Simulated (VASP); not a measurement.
# TaS2 (P6_3/mmc) in VASP: single point with B3LYP5

Aim: the single point of TaS2 with B3LYP5.

Program: VASP 6.6.1. These are calculated values, not measurements. Logs are shortened: lines on timing, memory, paths and dates and some standing lists are left out, and cuts for length are marked.

## (1) The cell of the first run

It takes space group P6_3/mmc (No. 194, hexagonal). The conventional cell has a = 3.339 Å, b = 3.339 Å, c = 12.551 Å, α = 90.00°, β = 90.00°, γ = 120.00°. Within 3.4 Å of Ta (site symmetry -6m2) lie 6 S at 2.47 Å and 6 Ta at 3.34 Å. Within 3.4 Å of S (site symmetry 3m) lie 3 Ta at 2.47 Å and 7 S at 3.10 to 3.34 Å.

## (2) Single point, B3LYP5

POSCAR reads:

```
TaS2
1.0
    3.3385202152      0.0000000000      0.0000000000
   -1.6692601076      2.8912433174      0.0000000000
    0.0000000000      0.0000000000     12.5510734900
Ta S
2 4
Direct
    0.0000000000      0.0000000000      0.7500000000
    0.0000000000      0.0000000000      0.2500000000
    0.3333333333      0.6666666667      0.3734672200
    0.6666666667      0.3333333333      0.8734672200
    0.6666666667      0.3333333333      0.6265327800
    0.3333333333      0.6666666667      0.1265327800
```

INCAR.step1 reads:

```
PREC     = Accurate       # precision mode
ENCUT    = 520            # plane-wave cutoff, eV
EDIFF    = 1E-5           # SCF threshold, eV
ISMEAR   = -1             # smearing method
SIGMA    = 0.05           # smearing width, eV
LREAL    = False          # projectors in reciprocal space
LASPH    = True           # aspherical terms in the spheres
NELM     = 100            # most SCF steps
ALGO     = Normal         # electronic algorithm
ISIF     = 2              # what is computed and relaxed
LWAVE    = True           # write WAVECAR
LCHARG   = False          # write CHGCAR
GGA      = PE             # functional
NBANDS   = 32             # bands
```

INCAR.step2 reads:

```
PREC     = Accurate       # precision mode
ENCUT    = 520            # plane-wave cutoff, eV
EDIFF    = 1E-6           # SCF threshold, eV
ISMEAR   = -1             # smearing method
SIGMA    = 0.05           # smearing width, eV
LREAL    = False          # projectors in reciprocal space
LASPH    = True           # aspherical terms in the spheres
NELM     = 100            # most SCF steps
ALGO     = Normal         # electronic algorithm
ISIF     = 2              # what is computed and relaxed
LWAVE    = False          # write WAVECAR
LCHARG   = False          # write CHGCAR
GGA      = B5             # functional
LHFCALC  = True           # exact exchange
AEXX     = 0.2            # exact-exchange fraction
AGGAX    = 0.72         
AGGAC    = 0.81         
ALDAC    = 0.19         
PRECFOCK = Fast         
HFRCUT   = -1           
ISTART   = 1            
NBANDS   = 32             # bands
```

KPOINTS reads:

```
Automatic mesh
0
Gamma
  5 5 2
```

Potentials or basis: VASP PAW PBE potentials, release 64 (Ta_pv, S).

The run is started by

```
$ cat potpaw_PBE.64/Ta_pv/POTCAR potpaw_PBE.64/S/POTCAR > POTCAR
$ cp INCAR.step1 INCAR
$ mpirun -np 1 vasp_std > vasp.out
$ cp INCAR.step2 INCAR
$ mpirun -np 1 vasp_std > vasp.out
```

OUTCAR:

```text
PREC = Accurate
   ENCUT = 520
   EDIFF = 1E-6
   ISMEAR = -1
   LREAL = False
   LASPH = True
   NELM = 100
   ISIF = 2
   GGA = B5
   LHFCALC = True
   AEXX = 0.2
   PRECFOCK = Fast
   ISTART = 1

 ion  position               nearest neighbor table
   1  0.000  0.000  0.750-   4 2.47   5 2.47   4 2.47   5 2.47   4 2.47   5 2.47
   2  0.000  0.000  0.250-   3 2.47   6 2.47   3 2.47   6 2.47   3 2.47   6 2.47
   3  0.333  0.667  0.373-   2 2.47   2 2.47   2 2.47
   4  0.667  0.333  0.873-   1 2.47   1 2.47   1 2.47
   5  0.667  0.333  0.627-   1 2.47   1 2.47   1 2.47
   6  0.333  0.667  0.127-   2 2.47   2 2.47   2 2.47

  LATTYP: Found a hexagonal cell.
 ALAT       =     3.3385202152
 C/A-ratio  =     3.7594720658

  Lattice vectors:

 A1 = (   3.3385202152,   0.0000000000,   0.0000000000)
 A2 = (  -1.6692601076,   2.8912433174,   0.0000000000)
 A3 = (   0.0000000000,   0.0000000000,  12.5510734900)

Analysis of symmetry for initial positions (statically):
=====================================================================
 Subroutine PRICEL returns:
 Original cell was already a primitive cell.

 Routine SETGRP: Setting up the symmetry group for a
 hexagonal supercell.

 Subroutine GETGRP returns: Found 24 space group operations
 (whereof 12 operations were pure point group operations)
 out of a pool of 24 trial point group operations.

The static configuration has the point symmetry D_3d.
 The point group associated with its full space group is D_6h.

Analysis of symmetry for dynamics (positions and initial velocities):
=====================================================================
 Subroutine PRICEL returns:
 Original cell was already a primitive cell.

 Routine SETGRP: Setting up the symmetry group for a
 hexagonal supercell.

 Subroutine GETGRP returns: Found 24 space group operations
 (whereof 12 operations were pure point group operations)
 out of a pool of 24 trial point group operations.

The dynamic configuration has the point symmetry D_3d.
 The point group associated with its full space group is D_6h.

 Subroutine INISYM returns: Found 24 space group operations
 (whereof 12 operations are pure point group operations),
 and found     1 'primitive' translations

----------------------------------------------------------------------------------------

                                     Primitive cell

  volume of cell :     121.1489

[... 91 lines left out ...]
   PSTRESS=    0.0 pullay stress
   NELECT =      46.0000    total number of electrons
   NUPDOWN=      -1.0000    fix difference up-down
   EMIN   =  10.00;   EMAX   =-10.00  energy-range for DOS
   EFERMI =   0.00;   METHOD = LEGACY
   ISMEAR =    -1;   SIGMA  =   0.05  broadening in eV -4-tet -1-fermi 0-gaus
   EFERMI_NEDOS =   21; number of points for ismear=-14 and -15
   IALGO  =     38    algorithm
   IMIX   =      1    mixing-type and parameters
     AMIX     =   0.40;   BMIX     =  1.00
     AMIX_MAG =   1.60;   BMIX_MAG =  1.00
  volume/ion in A,a.u.               =      20.19       136.26
  Fermi-wavevector in a.u.,A,eV,Ry     =   1.185462  2.240198 19.120538  1.405320
  Thomas-Fermi vector in A             =   2.321655
   LORBIT       =      0    0 simple, 1 ext, 2 COOP (PROOUT), +10 PAW based schemes
   GGA     = B5    functional components
   LHFCALC =     T    Hartree Fock is set to
   PRECFOCK=fast      Normal, Fast or Accurate (Low or Medium for compatibility)
   ENCUT4O =  -1.0   cutoff for four orbital integrals eV
   NKREDX  =     1    reduce k-point grid by
   NKREDY  =     1    reduce k-point grid by
   NKREDZ  =     1    reduce k-point grid by
   AEXX    =    0.2000 exact exchange contribution
   HFSCREEN=    0.0000 screening length (either q_TF or 0.3 A-1)
   HFSCREENC=   0.0000 screening length for correlation (either q_TF or 0.3 A-1)
   ENCUTFOCK=  -1.0 apply spherical cutoff to Coloumb kernel
   IVDW    =     0    specifies the selected vdW correction
   LEPSILON=     F    determine dielectric tensor
   LRPA    =     F    only Hartree local field effects (RPA)
 non-spin polarized calculation
  energy-cutoff  :      520.00
  volume of cell :      121.15
 maximum number of plane-waves:      3287
 NGX is ok and might be reduce to    28
  NGX = 14; NGY = 14; NGZ = 54

 number of electron      45.9999995 magnetization

 Free energy of the ion-electron system (eV)
  ---------------------------------------------------
  ext. energy  EPLUGINS =         0.00000000
  ---------------------------------------------------
  free energy    TOTEN  =       -52.25565866 eV

  energy without entropy =      -52.24517405  energy(sigma->0) =      -52.25041636

 E-fermi :   4.8898     XC(G=0):  -8.0286

 val. band max:        4.0287640079   @ k =   0.2000   0.2000   0.0000
 cond. band min:       4.9372756000   @ k =   0.4000   0.2000   0.0000
 fundamental gap:      0.9085115920
 Fermi energy:         4.8897685887

 k-point     1 :       0.0000    0.0000    0.0000
  band No.  band energies     occupation
      1     -32.4730      2.00000
      2     -32.4722      2.00000
      3     -32.3310      2.00000
      4     -32.3310      2.00000
      5     -32.3309      2.00000
      6     -32.3309      2.00000
[... 339 lines left out ...]
     31      10.4343      0.00000
     32      10.4343      0.00000

------------------------ aborting loop because EDIFF is reached ----------------------------------------

  FORCE on cell =-STRESS in cart. coord.  units (eV):
  Direction    XX          YY          ZZ          XY          YZ          ZX
  --------------------------------------------------------------------------------------
  -------------------------------------------------------------------------------------
  Total        2.7040653      2.7040653      2.0825396      0.0000000      0.0000000      0.0000000
  in kB       35.7608831     35.7608831     27.5412928      0.0000000      0.0000000      0.0000000
  external PRESSURE =      33.0210196 kB  Pullay stress =       0.0000000 kB

 VOLUME and BASIS-vectors are now :
 -----------------------------------------------------------------------------
  energy-cutoff  :      520.00
  volume of cell :      121.15
      direct lattice vectors                 reciprocal lattice vectors
     3.338520215  0.000000000  0.000000000     0.299533906  0.172935981  0.000000000
    -1.669260108  2.891243317  0.000000000     0.000000000  0.345871962  0.000000000
     0.000000000  0.000000000 12.551073490     0.000000000  0.000000000  0.079674460

 POSITION                                       TOTAL-FORCE (eV/Angst)
 -----------------------------------------------------------------------------------
      0.00000      0.00000      9.41331         0.000000     -0.000000     -0.000000
      0.00000      0.00000      3.13777        -0.000000      0.000000     -0.000000
     -0.00000      1.92750      4.68741        -0.000000      0.000000      0.068548
      1.66926      0.96375     10.96295         0.000000     -0.000000      0.068548
      1.66926      0.96375      7.86366         0.000000     -0.000000     -0.068548
     -0.00000      1.92750      1.58812        -0.000000     -0.000000     -0.068548
 -----------------------------------------------------------------------------------
    total drift:                                0.000000      0.000000      0.000000

  FREE ENERGIE OF THE ION-ELECTRON SYSTEM (eV)
  ---------------------------------------------------
  free  energy   TOTEN  =       -52.2556586635 eV

  energy  without entropy=      -52.2451740487  energy(sigma->0) =      -52.25041636
```

OUTCAR.step1:

```text
PREC = Accurate
   ENCUT = 520
   EDIFF = 1E-5
   ISMEAR = -1
   LREAL = False
   LASPH = True
[... 572 lines left out ...]
      1.66926      0.96375     10.96295         0.000000     -0.000000      0.137229
      1.66926      0.96375      7.86366         0.000000     -0.000000     -0.137229
     -0.00000      1.92750      1.58812        -0.000000      0.000000     -0.137229
 -----------------------------------------------------------------------------------
    total drift:                                0.000000      0.000000      0.000000

  FREE ENERGIE OF THE ION-ELECTRON SYSTEM (eV)
  ---------------------------------------------------
  free  energy   TOTEN  =       -46.4891902411 eV

  energy  without entropy=      -46.4733031111  energy(sigma->0) =      -46.48124668
```

OSZICAR.step1:

```text
N       E                     dE             d eps       ncg     rms          rms(c)
DAV:   1     0.346615260433E+03    0.34662E+03   -0.23025E+04   664   0.134E+03
DAV:   2    -0.301124541754E+02   -0.37673E+03   -0.36170E+03   808   0.332E+02
DAV:   3    -0.491972806649E+02   -0.19085E+02   -0.18811E+02   808   0.710E+01
DAV:   4    -0.496075485381E+02   -0.41027E+00   -0.40831E+00   840   0.110E+01
DAV:   5    -0.496181604385E+02   -0.10612E-01   -0.10607E-01   792   0.172E+00    0.272E+01
DAV:   6    -0.467198090786E+02    0.28984E+01   -0.78894E+00   712   0.165E+01    0.143E+01
DAV:   7    -0.465190016838E+02    0.20081E+00   -0.16297E+00   744   0.610E+00    0.485E+00
DAV:   8    -0.464938524439E+02    0.25149E-01   -0.23731E-01   768   0.277E+00    0.145E+00
DAV:   9    -0.464907345210E+02    0.31179E-02   -0.14785E-02   832   0.676E-01    0.788E-01
DAV:  10    -0.464891737911E+02    0.15607E-02   -0.16304E-02   776   0.648E-01    0.147E-01
DAV:  11    -0.464891326198E+02    0.41171E-04   -0.22940E-03   760   0.240E-01    0.765E-02
DAV:  12    -0.464891630369E+02   -0.30417E-04   -0.13379E-04   736   0.790E-02    0.341E-02
DAV:  13    -0.464891900346E+02   -0.26998E-04   -0.47709E-05   720   0.434E-02    0.203E-02
DAV:  14    -0.464891902411E+02   -0.20656E-06   -0.57867E-06   376   0.147E-02
   1 F= -.46489190E+02 E0= -.46481247E+02  d E =-.158871E-01
```

Run time: 56 min. Hardware: 1 thread of AMD EPYC 7R43 (Zen 3), shared host; peak memory 0.25 GiB.

Results:

| Item | Value |
| --- | --- |
| Free energy | -52.2557 eV |
| Pressure | 3.3 GPa |
| Largest force | 0.069 eV/Å |
| Band gap on the k mesh | zero (bands 23 and 24 overlap by 2.44 eV) |

Forces in eV/Å, atoms in the order of the input:
```
Ta   0.000  0.000  0.000
Ta   0.000  0.000  0.000
S    0.000  0.000  0.069
S    0.000  0.000  0.069
S    0.000  0.000 -0.069
S    0.000  0.000 -0.069
```

Stress tensor (GPa, compression positive):
```
3.58 0.00 0.00
0.00 3.58 0.00
0.00 0.00 2.75
```

Caveat: the k points lie up to 0.43 Å⁻¹ apart, too coarse for converged energies and pressures of a metal; the PAW data sets were made with another functional, which shifts forces and pressure a little; spin-orbit coupling is left out, which moves the levels of the heavy elements.
